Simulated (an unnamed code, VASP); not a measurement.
AlN: VASP beside the unnamed code

Contents of POSCAR:

```
AlN
1.0
   -0.0033865585      2.1848764208      2.1848764208
    2.1848764208     -0.0033865585      2.1848764208
    2.1814898624      2.1814898624      0.0000000000
Al N
1 1
Direct
   -0.0002031908     -0.0002031908      0.0002031908
    0.2502031908      0.2502031908      0.2497968092
```

The input INCAR.step1:

```
SYSTEM = AlN
PREC = Accurate ; ENCUT = 520
EDIFF = 1E-5 ; ISMEAR = 0
SIGMA = 0.01 ; LREAL = .FALSE.
LASPH = .TRUE. ; NELM = 100
ALGO = Normal ; ISIF = 2
LWAVE = .TRUE. ; LCHARG = .FALSE.
NBANDS = 11 ; GGA = PE
```

Contents of INCAR.step2:

```
SYSTEM = AlN
PREC = Accurate ; ENCUT = 520
EDIFF = 1E-6 ; ISMEAR = 0
SIGMA = 0.01 ; LREAL = .FALSE.
LASPH = .TRUE. ; NELM = 100
ALGO = Normal ; ISIF = 2
LWAVE = .FALSE. ; LCHARG = .FALSE.
GGA = PE ; LHFCALC = .TRUE.
HFSCREEN = 0.2079 ; PRECFOCK = Normal
NBANDS = 11 ; ISTART = 1
```

Contents of KPOINTS:

```
Automatic mesh
0
G
  8 8 8
  0 0 0
```

Input for the unnamed code:

```yaml
crystal:
  lattice:
    - [-0.0033865585, 2.1848764208, 2.1848764208]
    - [2.1848764208, -0.0033865585, 2.1848764208]
    - [2.1814898624, 2.1814898624, 0.0]
  atoms:
    - { symbol: Al, position: [-0.0002031908, -0.0002031908, 0.0002031908] }
    - { symbol: "N", position: [0.2502031908, 0.2502031908, 0.2497968092] }
kpoints:
  mp_grid: { grid: [8, 8, 8] }
  band_path:
    path:
      - [0.0, 0.0, 0.0]
      - [-0.5, -0.5, 0.0]
      - [-0.375, -0.375, 0.25]
      - [-0.375, 0.0, 0.375]
      - [0.0, 0.0, 0.5]
      - [-0.5, -0.25, 0.25]
    npoints: 1
hamiltonian:
  xc: hse06
scf:
  occupations: { method: fixed }
  n_extra_bands: 4
output:
  forces: true
  stress: true
  eigenvalues: true
```

Change from the starting cell: shear_xy strain -0.3%.

Alike in both runs: task single point; functional HSE06; k mesh 8 × 8 × 8; no spin polarisation.

|  | VASP | unnamed code |
| --- | --- | --- |
| version | VASP 6.6.1 | unnamed code |
| potentials or method | VASP PAW PBE potentials, release 64 (Al, N) | plane waves, PAW |
| plane-wave cutoff (eV) | 520 | 420 |
| occupations | gaussian, width 0.01 eV | fixed |
| valence electrons in the cell | 8 | 8 |

The unnamed code gave:

| Quantity | Value |
| --- | --- |
| gap on the k mesh at the Fermi level (eV) | 4.54 |
| pressure (GPa) | -0.6 |
| traceless stress, the component that is largest in VASP (GPa) | 0.60 |

Estimate VASP's values.

gap on the k mesh at the Fermi level (eV): 4.54; pressure (GPa): -0.8; traceless stress, the component that is largest in VASP (GPa): 0.61.

The unnamed code's warnings: stress exchange threshold loose, stress scf threshold loose.
